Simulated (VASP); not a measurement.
# GaAs in VASP: further runs, part 2 of 2

VASP 6.6.1. Earlier steps stand in the parts before.

## 3. Single point, PBE (epitaxial xy strain -1.2%)

Contents of INCAR:

```
PREC = Accurate
ENCUT = 510
EDIFF = 1E-6
ISMEAR = -1
SIGMA = 0.02
LREAL = F
LASPH = T
NELM = 120
ALGO = Normal
ISIF = 2
LWAVE = F
LCHARG = F
GGA = PE
NBANDS = 21
GGA_COMPAT = F
```

Contents of KPOINTS:

```
regular mesh
0
Gamma
  8 8 8
```

Contents of POSCAR:

```
GaAs
1.0
    0.0000000000      2.7982381481      2.8625222354
    2.7982381481      0.0000000000      2.8625222354
    2.7982381481      2.7982381481      0.0000000000
Ga As
1 1
Direct
    0.0000000000      0.0000000000      0.0000000000
    0.2500000000      0.2500000000      0.2500000000
```

Potentials or basis: VASP PAW PBE potentials, release 64 (Ga_d, As_d).

Launch:

```sh
$ cat potpaw_PBE.64/Ga_d/POTCAR potpaw_PBE.64/As_d/POTCAR > POTCAR
$ mpirun -np 1 vasp_std > vasp.out
```

OUTCAR:

```text
PREC = Accurate
   ENCUT = 510
   EDIFF = 1E-6
   ISMEAR = -1
   LREAL = F
   LASPH = T
   NELM = 120
   ISIF = 2
   GGA = PE

 ion  position               nearest neighbor table
   1  0.000  0.000  0.000-   2 2.44   2 2.44   2 2.44   2 2.44
   2  0.250  0.250  0.250-   1 2.44   1 2.44   1 2.44   1 2.44

  LATTYP: Found a body centered tetragonal cell.
 ALAT       =     3.9573063398
 C/A-ratio  =     1.4467023726

  Lattice vectors:

 A1 = (  -2.7982381481,   0.0000000000,   2.8625222354)
 A2 = (   2.7982381481,   0.0000000000,   2.8625222354)
 A3 = (   0.0000000000,   2.7982381481,  -2.8625222354)

Analysis of symmetry for initial positions (statically):
=====================================================================
 Subroutine PRICEL returns:
 Original cell was already a primitive cell.

 Routine SETGRP: Setting up the symmetry group for a
 body centered tetragonal supercell.

 Subroutine GETGRP returns: Found  8 space group operations
 (whereof  8 operations were pure point group operations)
 out of a pool of 16 trial point group operations.

The static configuration has the point symmetry D_2d.

Analysis of symmetry for dynamics (positions and initial velocities):
=====================================================================
 Subroutine PRICEL returns:
 Original cell was already a primitive cell.

 Routine SETGRP: Setting up the symmetry group for a
 body centered tetragonal supercell.

 Subroutine GETGRP returns: Found  8 space group operations
 (whereof  8 operations were pure point group operations)
 out of a pool of 16 trial point group operations.

The dynamic configuration has the point symmetry D_2d.

 Subroutine INISYM returns: Found  8 space group operations
 (whereof  8 operations are pure point group operations),
 and found     1 'primitive' translations

----------------------------------------------------------------------------------------

                                     Primitive cell

  volume of cell :      44.8279

  direct lattice vectors                    reciprocal lattice vectors
     0.000000000  2.798238148  2.862522235    -0.178683862  0.178683862  0.174671132
     2.798238148  0.000000000  2.862522235     0.178683862 -0.178683862  0.174671132
     2.798238148  2.798238148  0.000000000     0.178683862  0.178683862 -0.174671132

  length of vectors
     4.003020145  4.003020145  3.957306340     0.307190250  0.307190250  0.307190250

  position of ions in fractional coordinates (direct lattice)
     0.000000000  0.000000000  0.000000000
     0.250000000  0.250000000  0.250000000

  ion indices of the primitive-cell ions
   primitive index   ion index
                 1           1
                 2           2

----------------------------------------------------------------------------------------

 KPOINTS: regular mesh

Automatic generation of k-mesh.
 Grid dimensions read from file:
 generate k-points for:    8    8    8

 Generating k-lattice:

  Cartesian coordinates                     Fractional coordinates (reciprocal lattice)
    -0.022335483  0.022335483  0.021833892     0.125000000  0.000000000  0.000000000
     0.022335483 -0.022335483  0.021833892     0.000000000  0.125000000  0.000000000
     0.022335483  0.022335483 -0.021833892    -0.000000000 -0.000000000  0.125000000

  Length of vectors
     0.038398781  0.038398781  0.038398781

  Shift w.r.t. Gamma in fractional coordinates (k-lattice)
     0.000000000  0.000000000  0.000000000

 Subroutine IBZKPT returns following result:
 ===========================================

 Found     59 irreducible k-points:

 Following reciprocal coordinates:
            Coordinates               Weight
  0.000000  0.000000  0.000000      1.000000
  0.125000  0.000000  0.000000      8.000000
  0.250000  0.000000  0.000000      8.000000
  0.375000 -0.000000  0.000000      8.000000
  0.500000  0.000000  0.000000      4.000000
  0.125000  0.125000  0.000000      2.000000
[... 16 lines left out ...]
  0.250000 -0.000000  0.125000     16.000000
  0.375000 -0.000000  0.125000     16.000000
 [... further k-points ...]
   k-points           NKPTS =     59   k-points in BZ     NKDIM =     59   number of bands    NBANDS=     21
   number of dos      NEDOS =    301   number of ions     NIONS =      2
   total plane-waves  NPLWV =  27000
   dimension x,y,z NGX =    30 NGY =   30 NGZ =   30
   dimension x,y,z NGXF=    60 NGYF=   60 NGZF=   60
   ions per type =               1   1
   NGX,Y,Z   is equivalent  to a cutoff of  12.46, 12.46, 12.60 a.u.
   NGXF,Y,Z  is equivalent  to a cutoff of  24.92, 24.92, 25.21 a.u.
 SYSTEM =  unknown system
   PREC   = accura    normal or accurate (medium, high low for compatibility)
   ISTART =      0    job   : 0-new  1-cont  2-samecut
   ICHARG =      2    charge: 1-file 2-atom 10-const
   ISPIN  =      1    spin polarized calculation?
   LNONCOLLINEAR =      F non collinear calculations
   LSORBIT =      F    spin-orbit coupling
   LASPH  =      T    aspherical Exc in radial PAW
   ENCUT  =  510.0 eV  37.48 Ry    6.12 a.u.   7.37  7.37  7.29*2*pi/ulx,y,z
   NELM   =    120;   NELMIN=  2; NELMDL= -5     # of ELM steps
   EDIFF  = 0.1E-05   stopping-criterion for ELM
   LREAL  =      F    real-space projection
   EDIFFG = 0.1E-04   stopping-criterion for IOM
   NSW    =      0    number of steps for IOM
   IBRION =     -1    ionic relax: 0-MD 1-quasi-New 2-CG
   NFREE  =      0    steps in history (QN), initial steepest desc. (CG)
   ISIF   =      2    stress and relaxation
   ISYM   =      2    0-nonsym 1-usesym 2-fastsym
   POTIM  = 0.5000    time-step for ionic-motion
   TEBEG  =    0.0;   TEEND  =   0.0 temperature during run
   PSTRESS=    0.0 pullay stress
   NELECT =      28.0000    total number of electrons
   NUPDOWN=      -1.0000    fix difference up-down
   EMIN   =  10.00;   EMAX   =-10.00  energy-range for DOS
   EFERMI =   0.00;   METHOD = LEGACY
   ISMEAR =    -1;   SIGMA  =   0.02  broadening in eV -4-tet -1-fermi 0-gaus
   EFERMI_NEDOS =   21; number of points for ismear=-14 and -15
   IALGO  =     38    algorithm
   IMIX   =      4    mixing-type and parameters
     AMIX     =   0.40;   BMIX     =  1.00
     AMIX_MAG =   1.60;   BMIX_MAG =  1.00
  volume/ion in A,a.u.               =      22.41       151.26
  Fermi-wavevector in a.u.,A,eV,Ry     =   1.399409  2.644500 26.644922  1.958347
  Thomas-Fermi vector in A             =   2.522472
   LORBIT       =      0    0 simple, 1 ext, 2 COOP (PROOUT), +10 PAW based schemes
   GGA     = PE    functional components
   LHFCALC =     F    Hartree Fock is set to
   AEXX    =    0.0000 exact exchange contribution
   IVDW    =     0    specifies the selected vdW correction
   LEPSILON=     F    determine dielectric tensor
   LRPA    =     F    only Hartree local field effects (RPA)
 non-spin polarized calculation
  energy-cutoff  :      510.00
  volume of cell :       44.83
 maximum number of plane-waves:      1195
 NGX is ok and might be reduce to    30
   NGX = 15   NGY = 15   NGZ = 15

 number of electron      28.0000013 magnetization

 Free energy of the ion-electron system (eV)
  ---------------------------------------------------
  ext. energy  EPLUGINS =         0.00000000
  ---------------------------------------------------
  free energy    TOTEN  =        -8.25035671 eV

  energy without entropy =       -8.25035671  energy(sigma->0) =       -8.25035671

 E-fermi :   3.5149     XC(G=0):  -9.9551

 val. band max:        3.2446529435   @ k =   0.0000   0.0000   0.0000
 cond. band min:       3.7713226084   @ k =   0.0000   0.0000   0.0000
 fundamental gap:      0.5266696649
 Fermi energy:         3.5148633468

 k-point     1 :       0.0000    0.0000    0.0000
  band No.  band energies     occupation
      1     -31.9371      2.00000
      2     -31.9371      2.00000
      3     -31.9349      2.00000
      4     -31.9272      2.00000
      5     -31.9245      2.00000
      6     -11.6196      2.00000
[... 13 lines left out ...]
     20      13.1753      0.00000
     21      13.6438      0.00000
[... 529 lines left out ...]
 k-point    24 :       0.3750   -0.0000    0.1250
  band No.  band energies     occupation
      1     -31.9371      2.00000
      2     -31.9363      2.00000
      3     -31.9340      2.00000
      4     -31.9268      2.00000
      5     -31.9245      2.00000
      6     -11.6868      2.00000
[... 13 lines left out ...]
     20      13.4595      0.00000
     21      14.3340      0.00000

 [... further k-points ...]

------------------------ aborting loop because EDIFF is reached ----------------------------------------

  FORCE on cell =-STRESS in cart. coord.  units (eV):
  Direction    XX          YY          ZZ          XY          YZ          ZX
  --------------------------------------------------------------------------------------
  -------------------------------------------------------------------------------------
  Total        1.1984672      1.1984672      0.8043291      0.0000000      0.0000000      0.0000000
  in kB       42.8339909     42.8339909     28.7472411      0.0000000      0.0000000      0.0000000
  external PRESSURE =      38.1384076 kB  Pullay stress =       0.0000000 kB

 VOLUME and BASIS-vectors are now :
 -----------------------------------------------------------------------------
  energy-cutoff  :      510.00
  volume of cell :       44.83
      direct lattice vectors                 reciprocal lattice vectors
     0.000000000  2.798238148  2.862522235    -0.178683862  0.178683862  0.174671132
     2.798238148  0.000000000  2.862522235     0.178683862 -0.178683862  0.174671132
     2.798238148  2.798238148  0.000000000     0.178683862  0.178683862 -0.174671132

 POSITION                                       TOTAL-FORCE (eV/Angst)
 -----------------------------------------------------------------------------------
      0.00000      0.00000      0.00000         0.000000      0.000000      0.000000
      1.39912      1.39912      1.43126        -0.000000     -0.000000     -0.000000
 -----------------------------------------------------------------------------------
    total drift:                               -0.000001     -0.000001      0.000000

  FREE ENERGIE OF THE ION-ELECTRON SYSTEM (eV)
  ---------------------------------------------------
  free  energy   TOTEN  =        -8.2503567116 eV

  energy  without entropy=       -8.2503567056  energy(sigma->0) =       -8.25035671
```

stdout:

```text
POSCAR found type information on POSCAR GaAs
 POSCAR found :  2 types and       2 ions
 scaLAPACK will be used
 LDA part: xc-table for (Slater+PW92), standard interpolation
 POSCAR, INCAR and KPOINTS ok, starting setup
 FFT: planning ... GRIDC
 FFT: planning ... GRID_SOFT
 FFT: planning ... GRID
 WAVECAR not read
 entering main loop
```

Run time: 64 s. Hardware: 1 thread of AMD EPYC 7R43 (Zen 3), shared host; peak memory 0.16 GiB.

What came out:

* Free energy: -8.2504 eV
* Pressure: 3.8 GPa
* Band gap on the k mesh: 0.53 eV

Stress tensor (GPa, compression positive):
```
4.28 0.00 0.00
0.00 4.28 0.00
0.00 0.00 2.87
```

Levels at points of the mesh, in eV from the valence-band top:
```
           k point  band 12  band 13  band 14  band 15  band 16  band 17
(0.00, 0.00, 0.00)    -0.14     0.00     0.00     0.53     3.68     3.68
(0.50, 0.00, 0.00)    -6.72    -1.29    -1.10     0.97     4.54     4.68
(0.50, 0.50, 0.00)    -6.98    -2.64    -2.64     1.51     1.76    10.19
(0.50, 0.00, 0.50)    -6.84    -2.80    -2.79     1.36     1.54    10.10
```

Caveat: the cell differs from its parent crystal (epitaxial xy strain -1.2%); the cell stands under pressure; semilocal functionals underestimate gaps, and a narrow one can read as zero.

## 4. Single point, PBE (strain along [111] +1.1%)

Contents of INCAR:

```
SYSTEM = GaAs
PREC = Accurate
ENCUT = 510
EDIFF = 1E-6
ISMEAR = -1
SIGMA = 0.02
LREAL = .FALSE.
LASPH = .TRUE.
NELM = 120
ALGO = Normal
ISIF = 2
LWAVE = .FALSE.
LCHARG = .TRUE.
GGA = PE
LELF = .TRUE.
LVHAR = .TRUE.
NBANDS = 21
GGA_COMPAT = .FALSE.
```

Contents of KPOINTS:

```
regular mesh
0
G
  8 8 8
  0 0 0
```

Contents of POSCAR:

```
GaAs
1.0
    0.0209648297      2.8540499245      2.8540499245
    2.8540499245      0.0209648297      2.8540499245
    2.8540499245      2.8540499245      0.0209648297
Ga As
1 1
Direct
    0.0004494528      0.0004494528      0.0004494528
    0.2495505472      0.2495505472      0.2495505472
```

Potentials or basis: VASP PAW PBE potentials, release 64 (Ga_d, As_d).

Launch:

```sh
$ cat potpaw_PBE.64/Ga_d/POTCAR potpaw_PBE.64/As_d/POTCAR > POTCAR
$ mpirun -np 1 vasp_std > vasp.out
```

OUTCAR:

```text
SYSTEM = GaAs
   PREC = Accurate
   ENCUT = 510
   EDIFF = 1E-6
   ISMEAR = -1
   LREAL = .FALSE.
   LASPH = .TRUE.
   NELM = 120
   ISIF = 2
   GGA = PE

 ion  position               nearest neighbor table
   1  0.000  0.000  0.000-   2 2.46   2 2.46   2 2.46   2 2.47
   2  0.250  0.250  0.250-   1 2.46   1 2.46   1 2.46   1 2.47

  LATTYP: Found a trigonal (rhomboedric) cell.
 ALAT       =     4.0362905578
 COS(alpha) =     0.5073319548

  Lattice vectors:

 A1 = (   0.0209648297,   2.8540499245,   2.8540499245)
 A2 = (   2.8540499245,   0.0209648297,   2.8540499245)
 A3 = (   2.8540499245,   2.8540499245,   0.0209648297)

Analysis of symmetry for initial positions (statically):
=====================================================================
 Subroutine PRICEL returns:
 Original cell was already a primitive cell.

 Routine SETGRP: Setting up the symmetry group for a
 trigonal (rhombohedral) supercell.

 Subroutine GETGRP returns: Found  6 space group operations
 (whereof  6 operations were pure point group operations)
[... 159 lines left out ...]
  ---------------------------------------------------
  free energy    TOTEN  =        -8.27362250 eV

  energy without entropy =       -8.27362220  energy(sigma->0) =       -8.27362235

 E-fermi :   3.1942     XC(G=0):  -9.8318

 val. band max:        3.0090787712   @ k =   0.0000   0.0000   0.0000
 cond. band min:       3.3652515109   @ k =   0.0000   0.0000   0.0000
 fundamental gap:      0.3561727397
 Fermi energy:         3.1941829148

 k-point     1 :       0.0000    0.0000    0.0000
  band No.  band energies     occupation
      1     -32.1281      2.00000
      2     -32.1266      2.00000
      3     -32.1266      2.00000
      4     -32.1173      2.00000
      5     -32.1173      2.00000
      6     -11.7885      2.00000
[... 565 lines left out ...]
     20      12.5995      0.00000
     21      13.9554      0.00000

 [... further k-points ...]

------------------------ aborting loop because EDIFF is reached ----------------------------------------

  FORCE on cell =-STRESS in cart. coord.  units (eV):
  Direction    XX          YY          ZZ          XY          YZ          ZX
  --------------------------------------------------------------------------------------
  -------------------------------------------------------------------------------------
  Total        0.5550729      0.5550729      0.5550729     -0.1182280     -0.1182280     -0.1182280
  in kB       19.3400529     19.3400529     19.3400529     -4.1193448     -4.1193448     -4.1193448
  external PRESSURE =      19.3400529 kB  Pullay stress =       0.0000000 kB

 VOLUME and BASIS-vectors are now :
 -----------------------------------------------------------------------------
  energy-cutoff  :      510.00
  volume of cell :       45.98
      direct lattice vectors                 reciprocal lattice vectors
     0.020964830  2.854049924  2.854049924    -0.177131880  0.175840221  0.175840221
     2.854049924  0.020964830  2.854049924     0.175840221 -0.177131880  0.175840221
     2.854049924  2.854049924  0.020964830     0.175840221  0.175840221 -0.177131880

 POSITION                                       TOTAL-FORCE (eV/Angst)
 -----------------------------------------------------------------------------------
      0.00257      0.00257      0.00257         0.005311      0.005311      0.005311
      1.42969      1.42969      1.42969        -0.005311     -0.005311     -0.005311
 -----------------------------------------------------------------------------------
    total drift:                                0.000214      0.000214      0.000215

  FREE ENERGIE OF THE ION-ELECTRON SYSTEM (eV)
  ---------------------------------------------------
  free  energy   TOTEN  =        -8.2736224952 eV

  energy  without entropy=       -8.2736221962  energy(sigma->0) =       -8.27362235
```

Run time: 48 s. Hardware: 1 thread of Intel Xeon Platinum 8259CL at 2.50GHz (Skylake/Cascade Lake), shared host; peak memory 0.21 GiB.

Results:

| Quantity | Value |
| --- | --- |
| Free energy | -8.2736 eV |
| Pressure | 1.9 GPa |
| Largest force | 0.009 eV/Å |
| Band gap on the k mesh | 0.36 eV |

Forces on the atoms (eV/Å):
```
Ga   0.005  0.005  0.005
As  -0.005 -0.005 -0.005
```

Levels at points of the mesh, in eV from the valence-band top:
| k point | band 10 | band 11 | band 12 | band 13 | band 14 | band 15 | band 16 | band 17 | band 18 | band 19 |
| --- | --- | --- | --- | --- | --- | --- | --- | --- | --- | --- |
| (0.00, 0.00, 0.00) | -14.72 | -12.63 | -0.08 | 0.00 | 0.00 | 0.36 | 3.63 | 3.75 | 3.75 | 7.52 |
| (0.50, 0.00, 0.00) | -14.72 | -10.90 | -6.56 | -1.18 | -1.14 | 0.89 | 4.57 | 4.62 | 7.70 | 10.26 |
| (0.50, 0.50, 0.00) | -14.71 | -10.20 | -6.75 | -2.68 | -2.60 | 1.46 | 1.66 | 9.99 | 10.01 | 10.81 |
| (0.50, 0.50, 0.50) | -14.72 | -10.96 | -6.58 | -1.09 | -1.09 | 1.03 | 4.66 | 4.66 | 7.77 | 10.18 |

Caveat: the cell differs from its parent crystal (strain along [111] +1.1%); semilocal functionals underestimate gaps, and a narrow one can read as zero.

## 5. Overview

```tsv
cell	gap on the mesh (eV)	pressure (GPa)
a = 3.995, b = 3.995, c = 3.983 Å, angles 60.1, 60.1, 59.8°, 2 atoms, atomic positions A	0.54	3.6
a = 4.003, b = 4.003, c = 3.957 Å, angles 60.4, 60.4, 59.2°, 2 atoms, atomic positions A	0.53	3.8
a = 4.036 Å, angles 59.5°, 2 atoms, atomic positions B	0.36	1.9
```

Alike in all rows: task single point; level PBE; potentials or basis VASP PAW PBE potentials, release 64 (Ga_d, As_d); no spin polarisation; k mesh 8 × 8 × 8; cutoff (eV) 510; smearing fermi-dirac 0.02 eV.

Caveats: semilocal functionals underestimate gaps, and a narrow one can read as zero; the cell stands under pressure (at least some runs).

Total energies depend on the potentials used, so only differences within one code and one set of settings carry meaning.
